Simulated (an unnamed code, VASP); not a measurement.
**CaBr: VASP beside the unnamed code**

```
CELL_PARAMETERS angstrom
3.91702 0.00000 0.00000
-1.95851 3.39224 0.00000
0.00000 0.00000 4.34103
ATOMIC_POSITIONS crystal
Br 0.33333 0.66667 0.50000
Ca 0.00000 0.00000 0.00000
```

Alike in both runs: functional PBE; k mesh 7 × 7 × 5; occupations fermi-dirac, width 0.05 eV; no spin polarisation.

|  | VASP | unnamed code |
| --- | --- | --- |
| version | VASP 6.6.1 | unnamed code |
| potentials or method | VASP PAW PBE potentials, release 64 (Br, Ca_sv) | unnamed-code PAW |
| plane-wave cutoff (eV) | 500 | 420 |
| valence electrons in the cell | 17 | 17 |
| task | single point | band structure |

|  | VASP | unnamed code | unnamed code less VASP |
| --- | --- | --- | --- |
| gap on the k mesh at the Fermi level (eV) | none | none | - |
| pressure (GPa) | 0.4 | 0.3 | -0.05 |
| traceless stress, the component that is largest in VASP (GPa) | 0.43 | 0.40 | -0.021 |

A gap of «none» marks a metal or a gap that the smearing closes.

Cost of the runs:

- unnamed code: 3 s of wall time on 2 threads of an Arm Neoverse V2, started by `dft run input.yaml --threads 2 --pin off --max-ram 5632MiB --backend cpu --events-out ev --progress --plain --runs-dir out`.

Each run was timed once on a host shared with other jobs, which can slow it. A time includes anything else that the run computed. The unnamed code was a development build.
